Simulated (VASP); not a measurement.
Runs of VASP 6.6.1 on MgSi. The structure is that of space group P4/mmm (No. 123), or close to it. The cells are those of the table. 

```tsv
task	cell	gap on the mesh (eV)	pressure (GPa)
relaxation of cell and atoms	relaxed from a = 2.950, b = 2.950, c = 3.982 Å, 2 atoms	none	0.0
single point	a = 2.507, b = 2.507, c = 3.644 Å, 2 atoms	none	60.3
single point	a = 2.585, b = 2.585, c = 3.731 Å, 2 atoms	none	(a)
relaxation of cell and atoms	relaxed to 40 GPa from a = 2.950, b = 2.950, c = 3.982 Å, 2 atoms	none	40.0
```

Alike in all rows: level PBE; potentials or basis VASP PAW PBE potentials, release 64 (Mg, Si); no spin polarisation; k mesh 8 × 8 × 6; cutoff (eV) 600; smearing gaussian 0.1 eV.

**Question.** Estimate the missing entries.

**Answer.** (a) 40.1.

Caveats: the cell stands under pressure (at least some runs); the cell is relaxed towards a set pressure, so the run minimises the enthalpy, not the energy (at least some runs).

A gap of «none» marks levels without a gap at the run's occupations.

Wall time of the runs with 2 atoms in the input: PBE single point (2 runs), 8.3 to 16 s each; PBE cell relaxation (2 runs), 11 to 39 s each. They ran on one MPI rank of Intel Xeon (Emerald Rapids) or Intel Xeon 8481C. This isn't a like-for-like benchmark. The hosts were shared, so the times are rough.
